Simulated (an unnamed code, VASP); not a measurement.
SiO2 in VASP and in the unnamed code

```
Si O
1.0
     4.08040    0.00000    0.00000
     0.00000    4.08040    0.00000
     0.00000    0.00000    2.78910
Si O
2 4
Direct
  0.50000 0.50000 0.50000
  0.00000 0.00000 0.00000
  0.69443 0.69443 0.00000
  0.19443 0.80557 0.50000
  0.30557 0.30557 0.00000
  0.80557 0.19443 0.50000
```

Alike in both runs: task single point; functional LDA; k mesh 6 × 6 × 8; occupations gaussian, width 0.05 eV; no spin polarisation.

|  | VASP | unnamed code |
| --- | --- | --- |
| version | VASP 6.6.1 | unnamed code |
| potentials or method | VASP PAW LDA potentials, release 64 (Si, O_h), cutoff 910 eV | scalar-relativistic, plane waves, PAW |
| valence electrons in the cell | 32 | 32 |

```csv
,VASP,unnamed code,unnamed code less VASP
gap on the k mesh at the Fermi level (eV),5.37,5.36,-0.016
least direct gap on the mesh (eV),5.37,5.36,-0.016
rms of the force components (eV/Å),0.139,0.138,-0.0015
```

LDA's correlation is that of Perdew and Zunger in VASP and of Perdew and Wang (1992) in the unnamed code. Atom by atom the forces differ by 0.002 eV/Å (rms over components).

Noted on VASP's run: the cutoff is short for stress, so the pressure is rough.

Cost of the runs:

|  | VASP | unnamed code |
| --- | --- | --- |
| wall time | not given | 4.7 s |
| run on | 1 core | 2 threads |
| processor | AMD EPYC 7R43 (Zen 3) | Arm Neoverse N1 |
| launch command | `mpirun -np 1 vasp_std > vasp.out` | `dft run input.yaml --threads 2 --pin off --max-ram 4096MiB --backend cpu --events-out ev --progress --plain --runs-dir out` |

Each run was timed once on a shared host, so it is rough. A run may also have computed things that aren't shown. The unnamed code was a development build.
